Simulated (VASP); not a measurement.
Runs of VASP 6.6.1 on Sb. The structure is that of space group Fd-3m (No. 227), or close to it. The cells are those of the table. This isn't the form of Sb at room conditions, which is rhombohedral.

```csv
task,level,potentials or basis,spin,cell,cutoff (eV),gap on the mesh (eV),pressure (GPa)
single point,LDA,"VASP PAW LDA potentials, release 64 (Sb)",off,"a = 4.942 Å, angles 60.0°, 2 atoms",520,none,(a)
single point,PBE,"VASP PAW PBE potentials, release 64 (Sb)","non-collinear, zero start, SOC","a = 4.942 Å, angles 60.0°, 2 atoms",520,-,0.1
electric field gradients,PBEsol,"VASP PAW PBE potentials, release 64 (Sb)",off,"a = 4.942 Å, angles 60.0°, 2 atoms",520,none,-1.5
single point,PBE,"VASP PAW PBE potentials, release 64 (Sb)",off,"a = 4.942 Å, angles 60.0°, 2 atoms",520,none,0.0
single point,PBEsol,"VASP PAW PBE potentials, release 64 (Sb)",off,"a = 4.942 Å, angles 60.0°, 2 atoms",520,none,-1.5
relaxation of cell and atoms,PBE,"VASP PAW PBE potentials, release 64 (Sb)",off,"relaxed from a = 4.553 Å, angles 60.0°, 2 atoms",600,none,0.0
```

Alike in all rows: k mesh 10 × 10 × 10; smearing fermi-dirac 0.05 eV.

Problem. Estimate the missing entries.

Solution. (a) -2.3.

Caveats: spin-orbit coupling is left out, which moves the levels of the heavy elements (at least some runs); the PAW data sets were made with another functional, which shifts forces and pressure a little (at least some runs).

A k mesh can miss the band edges, and rows without SOC leave out spin-orbit coupling on Sb.

A gap of «none» marks levels without a gap at the run's occupations.

Timing: 6 timed runs behind this (inputs of 2 atoms) needed 60 s to 5.3 min of wall time each (median 76 s), on one MPI rank of Intel Xeon 8259CL. For example: LDA single point, 60 s; PBE single point, 70 s; PBEsol single point, 71 s; PBE cell relaxation, 1.8 min; PBE single point with spin-orbit coupling, 5.3 min. Launch command of the longest: `mpirun -np 1 vasp_ncl > vasp.out`. Each time covers all that its run computed. The hosts were shared, so the times are rough.
